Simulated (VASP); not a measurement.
Wanted: the native input for a VASP 6.6.1 run.

| Property | Result |
| --- | --- |
| Task | band structure |
| Functional | PBEsol |
| Potentials or basis | VASP PAW PBE potentials, release 64 (K_sv, S) |
| Cutoff | 520 eV |
| k mesh | 7 × 7 × 7 |
| Occupations | gaussian, width 0.03 eV |
| Spin | no spin polarisation |
| Tolerance level | tight |
| Purpose | bands |
| Route | fixed density (ICHARG 11) |
| Further INCAR settings | ALGO = Normal; EDIFF = 1e-07; NBANDS = 35 |

K2S:

```xyz
3
Lattice="0.0000 3.7069 3.7069 3.7069 0.0000 3.7069 3.7069 3.7069 0.0000" Properties=species:S:1:pos:R:3 pbc="T T T"
K     1.8535    1.8535    1.8535
K     5.5604    5.5604    5.5604
S     0.0000    0.0000    0.0000
```

The input as run:

POSCAR

```
K2S
1.0
    0.0000000000      3.7069394613      3.7069394613
    3.7069394613      0.0000000000      3.7069394613
    3.7069394613      3.7069394613      0.0000000000
K S
2 1
Direct
    0.2500000000      0.2500000000      0.2500000000
    0.7500000000      0.7500000000      0.7500000000
    0.0000000000      0.0000000000      0.0000000000
```

INCAR.step1

```
SYSTEM = K2S
GGA      = PS             ! functional
ISMEAR   = 0              ! smearing method
SIGMA    = 0.03           ! smearing width, eV
LWAVE    = .FALSE.        ! write WAVECAR
LCHARG   = .TRUE.         ! write CHGCAR
NBANDS   = 35             ! bands
PREC     = Accurate       ! precision mode
LASPH    = .TRUE.         ! aspherical terms in the spheres
LREAL    = .FALSE.        ! projectors in reciprocal space
ALGO     = Normal         ! electronic algorithm
EDIFF    = 1E-7           ! SCF threshold, eV
NELM     = 120            ! most SCF steps
GGA_COMPAT= .FALSE.      
ENCUT    = 520            ! plane-wave cutoff, eV
EFERMI   = MIDGAP
```

KPOINTS.step1

```
Automatic mesh
0
Gamma
  7 7 7
  0 0 0
```

INCAR.step2

```
SYSTEM = K2S
GGA      = PS             ! functional
ISMEAR   = 0              ! smearing method
SIGMA    = 0.03           ! smearing width, eV
LWAVE    = .FALSE.        ! write WAVECAR
LCHARG   = .FALSE.        ! write CHGCAR
NBANDS   = 35             ! bands
PREC     = Accurate       ! precision mode
LASPH    = .TRUE.         ! aspherical terms in the spheres
LREAL    = .FALSE.        ! projectors in reciprocal space
ALGO     = Normal         ! electronic algorithm
EDIFF    = 1E-7           ! SCF threshold, eV
NELM     = 120            ! most SCF steps
GGA_COMPAT= .FALSE.      
ENCUT    = 520            ! plane-wave cutoff, eV
EFERMI   = MIDGAP       
ICHARG   = 11             ! starting density
```

KPOINTS.step2

```
path GXWKGLUWLK,UX
32
line-mode
reciprocal
 0.0000000000  0.0000000000  0.0000000000  G
 0.5000000000  0.0000000000  0.5000000000  X

 0.5000000000  0.0000000000  0.5000000000  X
 0.5000000000  0.2500000000  0.7500000000  W

 0.5000000000  0.2500000000  0.7500000000  W
 0.3750000000  0.3750000000  0.7500000000  K

 0.3750000000  0.3750000000  0.7500000000  K
 0.0000000000  0.0000000000  0.0000000000  G

 0.0000000000  0.0000000000  0.0000000000  G
 0.5000000000  0.5000000000  0.5000000000  L

 0.5000000000  0.5000000000  0.5000000000  L
 0.6250000000  0.2500000000  0.6250000000  U

 0.6250000000  0.2500000000  0.6250000000  U
 0.5000000000  0.2500000000  0.7500000000  W

 0.5000000000  0.2500000000  0.7500000000  W
 0.5000000000  0.5000000000  0.5000000000  L

 0.5000000000  0.5000000000  0.5000000000  L
 0.3750000000  0.3750000000  0.7500000000  K

 0.6250000000  0.2500000000  0.6250000000  U
 0.5000000000  0.0000000000  0.5000000000  X
```

Potentials or basis: VASP PAW PBE potentials, release 64 (K_sv, S).

Launch:

```console
$ cat potpaw_PBE.64/K_sv/POTCAR potpaw_PBE.64/S/POTCAR > POTCAR
$ cp INCAR.step1 INCAR
$ cp KPOINTS.step1 KPOINTS
$ mpirun -np 1 vasp_std > vasp.out
$ cp INCAR.step2 INCAR
$ cp KPOINTS.step2 KPOINTS
$ mpirun -np 1 vasp_std > vasp.out
```

It gave:

- Band gap on the k mesh: 2.28 eV (least direct gap 2.47 eV)
- Band gap along the path: 2.27 eV (least direct gap 2.47 eV)

Caveat: the log is that of the step along the path at fixed density, whose energy, stress, charges and moments have no meaning.

Wall time 6.4 min on 1 thread of AMD EPYC 9R45 96-Core Processor (Zen 5), on a shared host, peak memory 0.81 GiB.
